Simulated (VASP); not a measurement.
A run of VASP 6.6.1 is set up as follows.

INCAR

```
SYSTEM = HfSeS
PREC     = Accurate       ! precision mode
ENCUT    = 400            ! plane-wave cutoff, eV
EDIFF    = 1E-6           ! SCF threshold, eV
ISMEAR   = 0              ! smearing method
SIGMA    = 0.02           ! smearing width, eV
LREAL    = .FALSE.        ! projectors in reciprocal space
LASPH    = .TRUE.         ! aspherical terms in the spheres
NELM     = 120            ! most SCF steps
ALGO     = Normal         ! electronic algorithm
ISIF     = 2              ! what is computed and relaxed
LWAVE    = .FALSE.        ! write WAVECAR
LCHARG   = .TRUE.         ! write CHGCAR
LDIPOL   = .TRUE.       
IDIPOL   = 3            
DIPOL    = 0.5 0.5 0.500
GGA      = PE             ! functional
IVDW     = 12             ! dispersion correction
LELF     = .TRUE.         ! ELF
LVHAR    = .TRUE.       
LVACPOTAV= .TRUE.       
NBANDS   = 18             ! bands
GGA_COMPAT= .FALSE.      
NELMDL   = -8
```

File KPOINTS:

```
regular mesh
0
G
  9 9 1
  0 0 0
```

File POSCAR:

```
HfSeS
1.0
    3.7370000000      0.0000000000      0.0000000000
   -1.8685000000      3.2363369339      0.0000000000
    0.0000000000      0.0000000000     32.0000000000
Hf S Se
1 1 1
Direct
    0.0000000000      0.0000000000      0.5024325377
    0.3333333333      0.6666666667      0.5462213176
    0.6666666667      0.3333333333      0.4513463176
```

Potentials or basis: VASP PAW PBE potentials, release 64 (Hf_pv, S, Se).

Launch:

```sh
$ cat potpaw_PBE.64/Hf_pv/POTCAR potpaw_PBE.64/S/POTCAR potpaw_PBE.64/Se/POTCAR > POTCAR
$ mpirun -np 1 vasp_std > vasp.out
```

(1) Estimate the band gap on the k mesh.

(2) Predict the dispersion energy per atom.

(3) Predict the ionisation potential of the upper face.

## Answers

(1) 0.90 eV (least direct gap 1.65 eV).

(2) -0.233 eV.

(3) 5.85 eV.

Caveat: spin-orbit coupling is left out, which moves the levels of the heavy elements.

The PBE+D3(BJ) single point behind this (3 atoms in its input) took 97 s (wall time) on one MPI rank of Intel Xeon (Emerald Rapids). The host was shared with other jobs, which can slow a run.
